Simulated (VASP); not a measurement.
Write the native input for VASP 6.6.1 that does the following.

* Task: single point
* Functional: LDA
* Potentials or basis: VASP PAW LDA potentials, release 64 (B, N)
* Cutoff: 600 eV
* k mesh: 10 × 10 × 10
* Occupations: gaussian, width 0.1 eV
* Spin: no spin polarisation
* Dipole correction: no
* Further INCAR settings: ALGO = Normal; EDIFF = 1e-06; NBANDS = 11

The structure of BN lies in POSCAR:

```
BN
1.0
    0.0000000000      1.7899407191      1.7899407191
    1.7899407191      0.0000000000      1.7899407191
    1.7899407191      1.7899407191      0.0000000000
B N
1 1
Direct
    0.0000000000      0.0000000000      0.0000000000
    0.2500000000      0.2500000000      0.2500000000
```

These files were run (other wordings do the same):

INCAR

```
SYSTEM = BN
PREC = Accurate ; ENCUT = 600
EDIFF = 1E-6 ; ISMEAR = 0
SIGMA = 0.1 ; LREAL = .False.
LASPH = .True. ; NELM = 120
ALGO = Normal ; ISIF = 2
LWAVE = .False. ; LCHARG = .False.
GGA = CA ; NBANDS = 11
GGA_COMPAT = .False.
```

KPOINTS

```
regular mesh
0
Gamma
  10 10 10
  0 0 0
```

Potentials or basis: VASP PAW LDA potentials, release 64 (B, N).

Command:

```console
$ cat potpaw_LDA.64/B/POTCAR potpaw_LDA.64/N/POTCAR > POTCAR
$ mpirun -np 1 vasp_std > vasp.out
```

It gave:

```yaml
Pressure: 1.0 GPa
Band_gap_on_the_k_mesh: 4.38 eV (least direct gap 8.82 eV)
```

It took 5.5 s on 1 thread of Intel(R) Xeon(R) Processor (Emerald Rapids), with other jobs on the host, peak memory 0.11 GiB.
